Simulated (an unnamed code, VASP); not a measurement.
# SnGe2 in VASP and in the unnamed code

```xyz
3
Lattice="0.0000 3.4048 3.4048 3.4048 0.0000 3.4048 3.4048 3.4048 0.0000" Properties=species:S:1:pos:R:3 pbc="T T T"
Sn    3.4048    3.4048    3.4048
Ge    1.7024    1.7024    1.7024
Ge    5.1072    5.1072    5.1072
```

Alike in both runs: functional PBE; k mesh 5 × 5 × 5; occupations gaussian, width 0.2 eV; no spin polarisation.

The unnamed code relaxed the structure, and its values are those at the end. VASP's run is a single point on that final structure, the one shown.

```csv
,VASP,unnamed code
version,VASP 6.6.1,unnamed code
potentials or method,"VASP PAW PBE potentials, release 64 (Sn_d, Ge_d)","scalar-relativistic, plane waves, PAW"
plane-wave cutoff (eV),500,420
valence electrons in the cell,42,42
```

```csv
,VASP,unnamed code,unnamed code less VASP
gap on the k mesh at the Fermi level (eV),none,none,-
pressure (GPa),-0.2,-0.2,0.00
```

A gap of «none» marks a metal or a gap that the smearing closes.

Run times:

- unnamed code: 15 s of wall time on 1 thread of an Intel Xeon at 2.5 GHz (Skylake/Cascade Lake), started by `dft run input.yaml --threads 1 --pin off --max-ram 2560MiB --backend cpu --events-out ev --progress --plain --runs-dir out`.

Each time is that of a single run on a host shared with other jobs, which can slow it. The unnamed code's time covers its whole relaxation, of 4 steps. The unnamed code was a development build.
